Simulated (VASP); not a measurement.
# Al4Pt (P-6m2) in VASP: notebook, part 2 of 2

VASP 6.6.1. The steps go on from the part before.

### 4 Relaxation of cell and atoms, PBE

Contents of INCAR:

```
SYSTEM = Al4Pt
PREC = Accurate
ENCUT = 600
EDIFF = 1E-6
ISMEAR = 0
SIGMA = 0.1
LREAL = .FALSE.
LASPH = .TRUE.
NELM = 80
ALGO = Normal
ISIF = 3
LWAVE = .FALSE.
LCHARG = .FALSE.
GGA = PE
IBRION = 2
NSW = 90
EDIFFG = -0.04
```

Contents of KPOINTS:

```
regular mesh
0
G
  6 6 4
  0 0 0
```

Contents of POSCAR:

```
Al4Pt
1.0
    4.2134689100      0.0000000000      0.0000000000
   -2.1067344500      3.6489711100      0.0000000000
    0.0000000000      0.0000000000      4.9151392300
Al Pt
4 1
Direct
    0.3333333300      0.6666666700      0.2640011200
    0.3333333300      0.6666666700      0.7359988800
    0.6666666700      0.3333333300      0.0000000000
    0.0000000000      0.0000000000      0.5000000000
    0.6666666700      0.3333333300      0.5000000000
```

Potentials or basis: VASP PAW PBE potentials, release 64 (Al, Pt).

The run is started by

```console
> cat potpaw_PBE.64/Al/POTCAR potpaw_PBE.64/Pt/POTCAR > POTCAR
> mpirun -np 1 vasp_std > vasp.out
```

OUTCAR:

```text
SYSTEM = Al4Pt
   PREC = Accurate
   ENCUT = 600
   EDIFF = 1E-6
   ISMEAR = 0
   LREAL = .FALSE.
   LASPH = .TRUE.
   NELM = 80
   ISIF = 3
   GGA = PE
   IBRION = 2
   NSW = 90
   EDIFFG = -0.04

 ion  position               nearest neighbor table
   1  0.333  0.667  0.264-   2 2.32   2 2.60   5 2.70   4 2.70   5 2.70   4 2.70   4 2.70   5 2.70
                             3 2.76   3 2.76   3 2.76
   2  0.333  0.667  0.736-   1 2.32   1 2.60   5 2.70   4 2.70   5 2.70   4 2.70   4 2.70   5 2.70
                             3 2.76   3 2.76   3 2.76
   3  0.667  0.333  0.000-   5 2.46   5 2.46   1 2.76   2 2.76   1 2.76   2 2.76   1 2.76   2 2.76

   4  0.000  0.000  0.500-   5 2.43   5 2.43   5 2.43   1 2.70   2 2.70   1 2.70   2 2.70   1 2.70
                             2 2.70
   5  0.667  0.333  0.500-   4 2.43   4 2.43   4 2.43   3 2.46   3 2.46   2 2.70   1 2.70   2 2.70
                             1 2.70   1 2.70   2 2.70

  LATTYP: Found a hexagonal cell.
 ALAT       =     4.2134689100
 C/A-ratio  =     1.1665303186

  Lattice vectors:

 A1 = (   4.2134689100,   0.0000000000,   0.0000000000)
 A2 = (  -2.1067344500,   3.6489711100,   0.0000000000)
 A3 = (   0.0000000000,   0.0000000000,   4.9151392300)

Analysis of symmetry for initial positions (statically):
=====================================================================
 Subroutine PRICEL returns:
 Original cell was already a primitive cell.

 Routine SETGRP: Setting up the symmetry group for a
 hexagonal supercell.

 Subroutine GETGRP returns: Found 12 space group operations
 (whereof 12 operations were pure point group operations)
 out of a pool of 24 trial point group operations.

The static configuration has the point symmetry D_3h.

Analysis of symmetry for dynamics (positions and initial velocities):
=====================================================================
 Subroutine PRICEL returns:
 Original cell was already a primitive cell.

 Routine SETGRP: Setting up the symmetry group for a
 hexagonal supercell.

 Subroutine GETGRP returns: Found 12 space group operations
 (whereof 12 operations were pure point group operations)
 out of a pool of 24 trial point group operations.

The dynamic configuration has the point symmetry D_3h.

 Subroutine INISYM returns: Found 12 space group operations
 (whereof 12 operations are pure point group operations),
 and found     1 'primitive' translations

----------------------------------------------------------------------------------------

                                     Primitive cell

  volume of cell :      75.5694

  direct lattice vectors                    reciprocal lattice vectors
     4.213468910  0.000000000  0.000000000     0.237334135  0.137024927  0.000000000
    -2.106734450  3.648971110  0.000000000     0.000000000  0.274049854  0.000000000
     0.000000000  0.000000000  4.915139230     0.000000000  0.000000000  0.203453036

  length of vectors
     4.213468910  4.213468904  4.915139230     0.274049854  0.274049854  0.203453036

  position of ions in fractional coordinates (direct lattice)
     0.333333330  0.666666670  0.264001120
     0.333333330  0.666666670  0.735998880
     0.666666670  0.333333330  0.000000000
     0.000000000  0.000000000  0.500000000
     0.666666670  0.333333330  0.500000000

  ion indices of the primitive-cell ions
   primitive index   ion index
                 1           1
                 2           2
                 3           3
                 4           4
                 5           5

----------------------------------------------------------------------------------------

 KPOINTS: regular mesh

Automatic generation of k-mesh.
 Grid dimensions read from file:
 generate k-points for:    6    6    4

 Generating k-lattice:

  Cartesian coordinates                     Fractional coordinates (reciprocal lattice)
     0.039555689  0.022837488  0.000000000     0.166666667  0.000000000  0.000000000
     0.000000000  0.045674976  0.000000000     0.000000000  0.166666667  0.000000000
[... 32 lines left out ...]
 SYSTEM =  Al4Pt
   PREC   = accura    normal or accurate (medium, high low for compatibility)
   ISTART =      0    job   : 0-new  1-cont  2-samecut
   ICHARG =      2    charge: 1-file 2-atom 10-const
   ISPIN  =      1    spin polarized calculation?
   LNONCOLLINEAR =      F non collinear calculations
   LSORBIT =      F    spin-orbit coupling
   LASPH  =      T    aspherical Exc in radial PAW
   ENCUT  =  600.0 eV  44.10 Ry    6.64 a.u.   8.42  8.42  9.82*2*pi/ulx,y,z
   NELM   =     80;   NELMIN=  2; NELMDL= -5     # of ELM steps
   EDIFF  = 0.1E-05   stopping-criterion for ELM
   LREAL  =      F    real-space projection
   EDIFFG = -.4E-01   stopping-criterion for IOM
   NSW    =     90    number of steps for IOM
   IBRION =      2    ionic relax: 0-MD 1-quasi-New 2-CG
   NFREE  =      1    steps in history (QN), initial steepest desc. (CG)
   ISIF   =      3    stress and relaxation
   ISYM   =      2    0-nonsym 1-usesym 2-fastsym
   POTIM  = 0.5000    time-step for ionic-motion
   TEBEG  =    0.0;   TEEND  =   0.0 temperature during run
   PSTRESS=    0.0 pullay stress
   NELECT =      22.0000    total number of electrons
   NUPDOWN=      -1.0000    fix difference up-down
   EMIN   =  10.00;   EMAX   =-10.00  energy-range for DOS
   EFERMI =   0.00;   METHOD = LEGACY
   ISMEAR =     0;   SIGMA  =   0.10  broadening in eV -4-tet -1-fermi 0-gaus
   EFERMI_NEDOS =   21; number of points for ismear=-14 and -15
   IALGO  =     38    algorithm
   IMIX   =      4    mixing-type and parameters
     AMIX     =   0.40;   BMIX     =  1.00
     AMIX_MAG =   1.60;   BMIX_MAG =  1.00
  volume/ion in A,a.u.               =      15.11       101.99
  Fermi-wavevector in a.u.,A,eV,Ry     =   1.085010  2.050371 16.017411  1.177247
  Thomas-Fermi vector in A             =   2.221113
   LORBIT       =      0    0 simple, 1 ext, 2 COOP (PROOUT), +10 PAW based schemes
   GGA     = PE    functional components
   LHFCALC =     F    Hartree Fock is set to
   AEXX    =    0.0000 exact exchange contribution
   IVDW    =     0    specifies the selected vdW correction
   LEPSILON=     F    determine dielectric tensor
   LRPA    =     F    only Hartree local field effects (RPA)
 conjugate gradient relaxation of ions
 non-spin polarized calculation
 Gauss-broadening in eV      SIGMA  =   0.10
  energy-cutoff  :      600.00
  volume of cell :       75.57
 maximum number of plane-waves:      2552
 NGX is ok and might be reduce to    36

--------------------------------------- Ionic step        1  -------------------------------------------

 number of electron      21.9999998 magnetization

 Free energy of the ion-electron system (eV)
  ---------------------------------------------------
  ext. energy  EPLUGINS =         0.00000000
  ---------------------------------------------------
  free energy    TOTEN  =       -21.58204688 eV

  energy without entropy =      -21.57971796  energy(sigma->0) =      -21.58088242

 E-fermi :  10.2227     XC(G=0): -10.9761

 val. band max:       10.2092812739   @ k =   0.5000  -0.0000   0.0000
 cond. band min:      10.3388556109   @ k =   0.1667   0.0000   0.5000
 fundamental gap:      0.1295743370
 Fermi energy:        10.2227373415
[... 871 lines left out ...]
  FREE ENERGIE OF THE ION-ELECTRON SYSTEM (eV)
  ---------------------------------------------------
  free  energy   TOTEN  =       -22.4855639516 eV

  energy  without entropy=      -22.4697700768  energy(sigma->0) =      -22.47766701

[... ionic steps 4 to 12 ...]

--------------------------------------- Ionic step       13  -------------------------------------------

 number of electron      22.0000001 magnetization

------------------------ aborting loop because EDIFF is reached ----------------------------------------
[... 73 lines left out ...]
--------------------------------------- Ionic step       15  -------------------------------------------

 number of electron      22.0000001 magnetization

 Free energy of the ion-electron system (eV)
  ---------------------------------------------------
  ext. energy  EPLUGINS =         0.00000000
  ---------------------------------------------------
  free energy    TOTEN  =       -22.56138530 eV

  energy without entropy =      -22.55056235  energy(sigma->0) =      -22.55597383

 E-fermi :   8.3800     XC(G=0): -10.4114

 val. band max:        8.3577979996   @ k =   0.3333  -0.0000   0.5000
 cond. band min:       8.3964751690   @ k =   0.1667   0.0000   0.5000
 fundamental gap:      0.0386771694
 Fermi energy:         8.3799593157
[... 408 lines left out ...]
  FREE ENERGIE OF THE ION-ELECTRON SYSTEM (eV)
  ---------------------------------------------------
  free  energy   TOTEN  =       -22.5613853037 eV

  energy  without entropy=      -22.5505623468  energy(sigma->0) =      -22.55597383

 reached required accuracy - stopping structural energy minimisation
```

Wall time 4.9 min (1 thread of Intel Xeon Platinum 8375C at 2.90GHz (Ice Lake), shared host); peak memory 0.24 GiB.

What came out:

```
Free energy                           : -22.5614 eV
Relaxed volume                        : 17.35 Å³/atom
Relaxed cell                          : a = 4.309 Å, b = 4.309 Å, c = 5.393 Å, α = 90.00°, β = 90.00°, γ = 120.00°
Space group after relaxing (to 0.1 Å) : P-6m2 (No. 187)
Energy gained by relaxing             : 195.9 meV/atom
Ionic steps                           : 15
Pressure after relaxing               : 0.0 GPa
Largest force after relaxing          : 0.027 eV/Å
Band gap on the k mesh                : zero (bands 11 and 12 overlap by 1.47 eV)
```

Forces on the atoms (eV/Å):
```
Al   0.000  0.000  0.027
Al   0.000  0.000 -0.027
Al   0.000  0.000  0.000
Al   0.000  0.000  0.000
Pt   0.000  0.000  0.000
```

The path:
```tsv
step	energy change (eV)	largest force (eV/Å)	pressure (GPa)	volume (Å³)
1	0.0000	3.1709	20.85	75.57
2	-0.4481	0.5933	-9.82	99.18
3	-0.9035	0.3880	-1.30	87.67
4	-0.9039	0.4188	-1.01	87.42
5	-0.9038	0.4495	-0.73	87.17
6	-0.9245	0.2227	0.22	86.24
7	-0.9328	0.0069	1.27	85.31
8	-0.9488	0.0732	1.01	85.54
9	-0.9687	0.3948	0.62	86.19
10	-0.9705	0.2990	0.68	86.02
11	-0.9706	0.3231	0.65	86.06
12	-0.9777	0.1587	0.04	86.61
13	-0.9789	0.0755	-0.26	86.92
14	-0.9789	0.0669	-0.26	86.95
15	-0.9793	0.0271	-0.01	86.73
```

Final structure:
```yaml
crystal:
  lattice:
    - [4.30926, 0.00000, 0.00000]
    - [-2.15463, 3.73193, 0.00000]
    - [0.00000, 0.00000, 5.39280]
  atoms:
    - { symbol: Al, position: [0.33333, 0.66667, 0.23605] }
    - { symbol: Al, position: [0.33333, 0.66667, 0.76395] }
    - { symbol: Al, position: [0.66667, 0.33333, 0.00000] }
    - { symbol: Al, position: [0.00000, 0.00000, 0.50000] }
    - { symbol: Pt, position: [0.66667, 0.33333, 0.50000] }
```

Caveat: spin-orbit coupling is left out, which moves the levels of the heavy elements.

### 5 Single point, PBE

This run uses another cell than the first one, of 17.43 Å³/atom.

Contents of INCAR:

```
SYSTEM = Al4Pt
PREC = Accurate
ENCUT = 520
EDIFF = 1E-7
ISMEAR = 0
SIGMA = 0.1
LREAL = .False.
LASPH = .True.
NELM = 80
ALGO = Fast
ISIF = 2
LWAVE = .False.
LCHARG = .False.
GGA = PE
NBANDS = 19
```

Contents of KPOINTS:

```
regular mesh
0
Gamma
  12 12 8
  0 0 0
```

Contents of POSCAR:

```
Al4Pt
1.0
    4.2954438141      0.0000000000      0.0000000000
   -2.1477219070      3.7199634635      0.0000000000
    0.0000000000      0.0000000000      5.4551536058
Al Pt
4 1
Direct
    0.3333333333      0.6666666667      0.2360857584
    0.3333333333      0.6666666667      0.7639142416
    0.6666666667      0.3333333333      0.0000000000
    0.0000000000      0.0000000000      0.5000000000
    0.6666666667      0.3333333333      0.5000000000
```

The run is started by

```console
> cat potpaw_PBE.64/Al/POTCAR potpaw_PBE.64/Pt/POTCAR > POTCAR
> mpirun -np 1 vasp_std > vasp.out
```

It took 2.3 min on 1 thread of Intel Xeon Platinum 8375C at 2.90GHz (Ice Lake), shared host; peak memory 0.3 GiB.

It converged, with:

```yaml
Free_energy: -22.5989 eV
Pressure: -0.1 GPa
Largest_force: 0.006 eV/Å
Band_gap_on_the_k_mesh: zero (bands 11 and 12 overlap by 1.62 eV)
```

Forces in eV/Å, atoms in the order of the input:
```
Al   0.000  0.000  0.006
Al   0.000  0.000 -0.006
Al   0.000  0.000  0.000
Al   0.000  0.000  0.000
Pt   0.000  0.000  0.000
```

Levels at points of the mesh, in eV from the Fermi level:
| k point | band 8 | band 9 | band 10 | band 11 | band 12 | band 13 | band 14 | band 15 |
| --- | --- | --- | --- | --- | --- | --- | --- | --- |
| (0.00, 0.00, 0.00) | -3.44 | -0.81 | -0.81 | 0.41 | 1.68 | 1.68 | 2.56 | 3.53 |
| (0.50, 0.00, 0.00) | -3.95 | -3.25 | -3.15 | -1.31 | -0.08 | 0.26 | 1.20 | 2.32 |
| (0.00, 0.00, 0.50) | -0.46 | 0.43 | 0.43 | 0.79 | 0.79 | 0.91 | 1.29 | 2.43 |
| (0.50, 0.00, 0.50) | -4.65 | -3.51 | -2.41 | -0.39 | -0.19 | 1.29 | 2.73 | 2.77 |

Caveat: spin-orbit coupling is left out, which moves the levels of the heavy elements.

### 6 Single point, PBE

Contents of INCAR:

```
ALGO = Fast ; EDIFF = 1E-7
ENCUT = 520 ; GGA = PE
ISIF = 2 ; ISMEAR = 0
LASPH = True ; LCHARG = False
LREAL = False ; LWAVE = False
NBANDS = 33 ; NELM = 100
PREC = Accurate ; SIGMA = 0.2
```

Contents of KPOINTS:

```
k-points
0
Gamma
  6 4 4
```

Contents of POSCAR:

```
Al4Pt
1.0
   -2.1477219070      3.7199634635      0.0000000000
    0.0000000000      0.0000000000      5.4551536058
    6.4431657211      3.7199634635      0.0000000000
Al Pt
8 2
Direct
    0.5000000000      0.2360857584      0.1666666667
    1.0000000000      0.2360857584      0.6666666667
    0.5000000000      0.7639142416      0.1666666667
    1.0000000000      0.7639142416      0.6666666667
    1.0000000000      0.0000000000      0.3333333333
    0.5000000000      0.0000000000      0.8333333333
    0.0000000000      0.5000000000      0.0000000000
    0.5000000000      0.5000000000      0.5000000000
    1.0000000000      0.5000000000      0.3333333333
    0.5000000000      0.5000000000      0.8333333333
```

Potentials or basis: VASP PAW PBE potentials, release 64 (Al, Pt).

The run is started by

```console
> cat potpaw_PBE.64/Al/POTCAR potpaw_PBE.64/Pt/POTCAR > POTCAR
> mpirun -np 1 vasp_std > vasp.out
```

It took 4.6 min on 1 thread of Intel Xeon Platinum 8375C at 2.90GHz (Ice Lake), shared host; peak memory 0.35 GiB.

The run converged. Its results:

```yaml
Free_energy: -45.2062 eV
Pressure: -0.1 GPa
Largest_force: 0.013 eV/Å
Band_gap_on_the_k_mesh: zero (bands 22 and 23 overlap by 0.62 eV)
```

Forces on the atoms (eV/Å):
```
Al  -0.005 -0.003  0.011
Al  -0.005 -0.003  0.011
Al  -0.005 -0.003 -0.011
Al  -0.005 -0.003 -0.011
Al   0.011  0.006  0.000
Al   0.011  0.006  0.000
Al  -0.005 -0.003  0.000
Al  -0.005 -0.003  0.000
Pt   0.005  0.003  0.000
Pt   0.005  0.003  0.000
```

Stress tensor (GPa, compression positive):
```
 0.06  0.09  0.00
 0.09 -0.05  0.00
 0.00  0.00 -0.37
```

Levels at points of the mesh, in eV from the Fermi level:
| k point | band 19 | band 20 | band 21 | band 22 | band 23 | band 24 | band 25 | band 26 |
| --- | --- | --- | --- | --- | --- | --- | --- | --- |
| (0.00, 0.00, 0.00) | -1.31 | -0.81 | -0.81 | -0.08 | 0.26 | 0.41 | 1.20 | 1.69 |
| (0.50, 0.00, 0.00) | -2.88 | -2.88 | -0.72 | -0.72 | -0.09 | -0.09 | 0.35 | 0.35 |
| (0.00, 0.50, 0.00) | -0.39 | -0.19 | 0.43 | 0.43 | 0.80 | 0.80 | 0.92 | 1.28 |
| (0.50, 0.50, 0.00) | -3.02 | -3.02 | -1.75 | -1.75 | 2.04 | 2.04 | 2.86 | 2.86 |
| (0.00, 0.00, 0.50) | -2.09 | -2.09 | 0.04 | 0.04 | 0.68 | 0.68 | 1.42 | 1.42 |
| (0.50, 0.00, 0.50) | -3.15 | -3.15 | -1.31 | -1.31 | -0.08 | -0.08 | 0.26 | 0.26 |
| (0.00, 0.50, 0.50) | -1.02 | -1.02 | -0.10 | -0.10 | 0.29 | 0.29 | 1.22 | 1.22 |
| (0.50, 0.50, 0.50) | -2.41 | -2.41 | -0.39 | -0.39 | -0.19 | -0.19 | 1.29 | 1.29 |

Caveat: spin-orbit coupling is left out, which moves the levels of the heavy elements.

### 7 Relaxation of cell and atoms, PBE

This run uses another cell than the first one, of 17.33 Å³/atom.

Contents of INCAR:

```
  PREC = Accurate
  ENCUT = 600
  EDIFF = 1E-7
  ISMEAR = 0
  SIGMA = 0.1
  LREAL = F
  LASPH = T
  NELM = 100
  ALGO = Fast
  ISIF = 3
  LWAVE = F
  LCHARG = F
  GGA = PE
  IBRION = 2
  NSW = 100
  EDIFFG = -0.01
```

Contents of KPOINTS:

```
regular mesh
0
Gamma
  12 12 8
```

Contents of POSCAR:

```
Al4Pt
1.0
    4.3112476024      0.0000000000      0.0000000000
   -2.1556238012      3.7336499457      0.0000000000
    0.0000000000      0.0000000000      5.3840886673
Al Pt
4 1
Direct
    0.3333333333      0.6666666667      0.2361503377
    0.3333333333      0.6666666667      0.7638496623
    0.6666666667      0.3333333333      0.0000000000
    0.0000000000      0.0000000000      0.5000000000
    0.6666666667      0.3333333333      0.5000000000
```

The run is started by

```console
> cat potpaw_PBE.64/Al/POTCAR potpaw_PBE.64/Pt/POTCAR > POTCAR
> mpirun -np 1 vasp_std > vasp.out
```

It took 8.5 min on 1 thread of Intel Xeon Platinum 8375C at 2.90GHz (Ice Lake), shared host; peak memory 0.36 GiB.

It converged, with:

- Free energy: -22.5990 eV
- Relaxed volume: 17.42 Å³/atom
- Relaxed cell: a = 4.295 Å, b = 4.295 Å, c = 5.453 Å, α = 90.00°, β = 90.00°, γ = 120.00°
- Space group after relaxing (to 0.1 Å): P-6m2 (No. 187)
- Energy gained by relaxing: 1.3 meV/atom
- Ionic steps: 6
- Pressure after relaxing: -0.1 GPa
- Largest force after relaxing: 0.004 eV/Å
- Band gap on the k mesh: zero (bands 11 and 12 overlap by 1.61 eV)

Forces in eV/Å, atoms in the order of the input:
```
Al   0.000  0.000 -0.004
Al   0.000  0.000  0.004
Al   0.000  0.000  0.000
Al   0.000  0.000  0.000
Pt   0.000  0.000  0.000
```

The path:
```csv
step,energy change (eV),largest force (eV/Å),pressure (GPa),volume (Å³)
1,0.0000,0.0411,0.18,86.67
2,-0.0057,0.0152,0.08,86.91
3,-0.0064,0.0402,0.05,87.02
4,-0.0064,0.0389,0.05,87.02
5,-0.0065,0.0110,-0.04,87.09
6,-0.0065,0.0041,-0.06,87.11
```

Final structure:
```
CELL_PARAMETERS angstrom
4.29502 0.00000 0.00000
-2.14751 3.71960 0.00000
0.00000 0.00000 5.45291
ATOMIC_POSITIONS crystal
Al 0.33333 0.66667 0.23622
Al 0.33333 0.66667 0.76378
Al 0.66667 0.33333 0.00000
Al 0.00000 0.00000 0.50000
Pt 0.66667 0.33333 0.50000
```

Levels at points of the mesh, in eV from the Fermi level:
| k point | band 7 | band 8 | band 9 | band 10 | band 11 | band 12 | band 13 | band 14 | band 15 |
| --- | --- | --- | --- | --- | --- | --- | --- | --- | --- |
| (0.00, 0.00, 0.00) | -4.51 | -3.44 | -0.81 | -0.81 | 0.40 | 1.68 | 1.68 | 2.56 | 3.53 |
| (0.50, 0.00, 0.00) | -4.66 | -3.96 | -3.25 | -3.16 | -1.30 | -0.08 | 0.26 | 1.20 | 2.32 |
| (0.00, 0.00, 0.50) | -4.65 | -0.46 | 0.43 | 0.43 | 0.79 | 0.79 | 0.91 | 1.29 | 2.43 |
| (0.50, 0.00, 0.50) | -4.71 | -4.65 | -3.51 | -2.42 | -0.39 | -0.19 | 1.29 | 2.74 | 2.77 |

Caveat: spin-orbit coupling is left out, which moves the levels of the heavy elements.

### 8 The runs side by side

```tsv
task	cell	k mesh	cutoff (eV)	smearing	gap on the mesh (eV)	pressure (GPa)	relaxed volume (Å³/atom)	largest force (eV/Å)
single point	a = 4.213, b = 4.213, c = 4.915 Å, angles 90.0, 90.0, 120.0°, 5 atoms, atomic positions A	6 × 6 × 4	520	gaussian 0.1 eV	none	20.8	-	3.17
single point	a = 4.311, b = 4.311, c = 5.384 Å, angles 90.0, 90.0, 120.0°, 5 atoms, atomic positions B	6 × 6 × 4	520	gaussian 0.1 eV	none	0.0	-	0.02
relaxation of cell and atoms	relaxed from a = 4.213, b = 4.213, c = 4.915 Å, angles 90.0, 90.0, 120.0°, 5 atoms, atomic positions A	6 × 6 × 4	600	gaussian 0.1 eV	none	0.0	17.35	0.03
single point	a = 4.295, b = 4.295, c = 5.455 Å, angles 90.0, 90.0, 120.0°, 5 atoms, atomic positions B	12 × 12 × 8	520	gaussian 0.1 eV	none	-0.1	-	0.01
single point	a = 4.295, b = 5.455, c = 7.440 Å, 10 atoms, atomic positions C	6 × 4 × 4	520	gaussian 0.2 eV	none	-0.1	-	0.01
relaxation of cell and atoms	relaxed from a = 4.311, b = 4.311, c = 5.384 Å, angles 90.0, 90.0, 120.0°, 5 atoms, atomic positions B	12 × 12 × 8	600	gaussian 0.1 eV	none	-0.1	17.42	-
```

Alike in all rows: level PBE; potentials or basis VASP PAW PBE potentials, release 64 (Al, Pt); no spin polarisation.

Caveats: spin-orbit coupling is left out, which moves the levels of the heavy elements; the cell stands under pressure (at least some runs); forces of over 1 eV/Å act on the atoms, so gaps and moduli don't describe the material at rest (at least some runs).

Absolute energies hang on the potentials; compare differences alone.

The gap in the log of VASP goes by the Fermi energy; the results here count the filled bands.